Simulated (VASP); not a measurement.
A run of VASP 6.6.1 is set up as follows.

The input INCAR:

```
  ALGO = Normal
  EDIFF = 1E-6
  ENCUT = 520
  GGA = PE
  GGA_COMPAT = F
  ISIF = 2
  ISMEAR = -1
  ISPIN = 2
  LASPH = T
  LCHARG = F
  LMAXMIX = 4
  LORBIT = 11
  LREAL = F
  LWAVE = F
  MAGMOM = -0.01 0 0 -0.01 0 -0.01 0 0.01 0 0.01 0.23 0.07 0.03 0.01 0 0.21 0.05 0.38 0.16 0.13 0.59 0.11 0.13
  NBANDS = 104
  NELECT = 168.0
  NELM = 200
  NUPDOWN = 2.0
  PREC = Accurate
  SIGMA = 0.01
```

The input KPOINTS:

```
k-points
0
Gamma
  1 1 1
```

POSCAR

```
Hf7ClO15
1.0
   -0.8929106187      5.2124939765      5.2775973300
    4.2687115496      0.0000000000      5.2725637241
    5.1616221682      5.2124939765     -0.0050336059
Hf O Cl
7 15 1
Direct
    0.4513772533      0.2547942825      0.0244998361
    0.9404320181      0.7881776700      0.5115382609
    0.0270912780      0.7673384103      0.9426369244
    0.5041629886      0.2934400330      0.4346098564
    0.0831291332      0.2056571929      0.4842351542
    0.5586529310      0.7270144534      0.9709665294
    0.9925814058      0.2239091519      0.0483497222
    0.1163871849      0.8531863029      0.6126522087
    0.6594654800      0.3297643670      0.0934810686
    0.1032465859      0.4101208642      0.1366701750
    0.6166517623      0.9498194091      0.6506045946
    0.3559819317      0.6374977418      0.9248159034
    0.8719401425      0.1647301967      0.3821717369
    0.3964215219      0.1144172768      0.3524149201
    0.8998652210      0.5812312334      0.8590270766
    0.3073384025      0.0184479547      0.0508236590
    0.0551094633      0.1227935056      0.7976174084
    0.5156547993      0.6267560341      0.2886666305
    0.1831311021      0.4751876156      0.4711685058
    0.7079018263      0.9616813691      0.9694356250
    0.4371258059      0.3260160203      0.7238132492
    0.9674448077      0.8727246825      0.1967218710
    0.7378646623      0.5473390591      0.5516251941
```

Potentials or basis: VASP PAW PBE potentials, release 64 (Hf_pv, O, Cl).

Run with:

```sh
$ cat potpaw_PBE.64/Hf_pv/POTCAR potpaw_PBE.64/O/POTCAR potpaw_PBE.64/Cl/POTCAR > POTCAR
$ mpirun -np 1 vasp_gam > vasp.out
```

Estimate the largest force.

0.540 eV/Å.

Forces in eV/Å, atoms in the order of the input:
```
Hf   0.147 -0.015 -0.042
Hf   0.104  0.243  0.178
Hf  -0.402 -0.145  0.093
Hf  -0.093  0.074 -0.262
Hf  -0.383  0.251 -0.104
Hf  -0.192  0.163  0.249
Hf   0.256 -0.027  0.002
O    0.487 -0.013 -0.233
O   -0.111  0.051 -0.116
O   -0.200  0.117  0.118
O   -0.190  0.065  0.053
O    0.216 -0.050 -0.096
O   -0.081 -0.119  0.167
O    0.136 -0.264  0.226
O    0.179 -0.124 -0.038
O    0.063 -0.114 -0.185
O   -0.036 -0.126  0.143
O   -0.134 -0.159 -0.072
O   -0.036 -0.117  0.099
O   -0.034  0.028  0.179
O    0.028  0.244  0.076
O    0.132  0.164 -0.252
Cl   0.143 -0.129 -0.181
```

Caveat: the k points lie up to 1.11 Å⁻¹ apart, too coarse for converged energies, forces and pressures; the cell carries a net charge on a neutralising background, which shifts energy and pressure; the total moment is fixed, so each spin has its own Fermi level and the state may be an excited one.

Run time: the PBE single point behind this (23 atoms in its input) took 4 min on one MPI rank of Intel Xeon 8481C. The host was shared, so the time is rough.
